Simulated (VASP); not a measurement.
Here is a VASP 6.6.1 calculation.

INCAR

```
SYSTEM = Si7GeO15
PREC = Accurate
ENCUT = 520
EDIFF = 1E-6
ISMEAR = -1
SIGMA = 0.01
LREAL = .FALSE.
LASPH = .TRUE.
NELM = 120
ALGO = Normal
ISIF = 2
LWAVE = .FALSE.
LCHARG = .FALSE.
GGA = PE
NBANDS = 83
GGA_COMPAT = .FALSE.
```

Contents of KPOINTS:

```
Automatic mesh
0
G
  1 1 1
  0 0 0
```

File POSCAR:

```
Si7GeO15
1.0
    0.0000000000      5.0813926900      7.0944098900
    5.0813926900      0.0000000000      7.0944098900
    5.0813926900      5.0813926900      0.0000000000
Si Ge O
7 1 15
Direct
    0.2775628557      0.2290434802      0.4979389093
    0.7783729445      0.7257641389      1.0053949225
    0.1562768905      0.6067421743      0.1241312745
    0.6167840247      0.1288366939      0.6686446754
    0.3566625111      0.8960974982      0.3341268480
    0.8560621477      0.4034765791      0.8252009471
   -0.0405474129      0.0489550184      0.2300295212
    0.3877166444      0.6402869688      0.7933676304
    0.0613824588      0.2741701857      0.6536213249
    0.5630163658      0.7674469350      0.1620561142
    1.0402213745      0.8298522759      0.1988277178
    0.4260503464      0.1506843030      0.6510500342
    0.9536006424      0.6288420377      1.1274589499
    0.1499935961      1.0410996916      0.2342557858
    0.6614225023      0.5260318640      0.7185214280
   -0.1533492918      0.2416038485      0.0423139843
    0.3307908007      0.7352383853      0.5385606290
    0.3841047815      0.0411303045      0.3875614209
    0.8654008382      0.5697761755      0.8624120933
    0.3642715604      0.4291604639      0.9043666641
    0.7791638453      0.1189641314      0.4504783771
    0.2578856130      0.4299996482      0.3263107247
    0.7327045769      0.9508735057      0.8551955308
```

Potentials or basis: VASP PAW PBE potentials, release 64 (Si, Ge_d, O).

Run with:

```sh
$ cat potpaw_PBE.64/Si/POTCAR potpaw_PBE.64/Ge_d/POTCAR potpaw_PBE.64/O/POTCAR > POTCAR
$ mpirun -np 1 vasp_gam > vasp.out
```

Q: Estimate the pressure.

A: -1.6 GPa.

Q: Estimate the largest force.

A: 0.082 eV/Å.

Forces in eV/Å, atoms in the order of the input:
```
Si  -0.002  0.044  0.004
Si   0.000  0.020  0.022
Si  -0.009  0.021  0.000
Si   0.048  0.005  0.047
Si  -0.021 -0.028  0.031
Si  -0.021  0.011  0.010
Si   0.051 -0.023 -0.016
Ge  -0.063 -0.026  0.045
O    0.019  0.007  0.002
O    0.012  0.017  0.002
O   -0.010  0.000 -0.001
O   -0.003 -0.053 -0.002
O    0.002 -0.022  0.014
O   -0.014  0.006  0.004
O    0.024 -0.054 -0.042
O   -0.002 -0.006  0.013
O    0.036  0.045 -0.023
O   -0.009 -0.009 -0.008
O   -0.002  0.001 -0.013
O    0.019  0.029 -0.036
O   -0.046  0.008  0.019
O   -0.007  0.003 -0.018
O   -0.002  0.006 -0.055
```

Caveat: the k points lie up to 0.98 Å⁻¹ apart.

Run time: the PBE single point behind this (23 atoms in its input) took 44 s (wall time) on one MPI rank of Intel Xeon 6975P-C (Granite Rapids). The host was shared, so the time is rough.
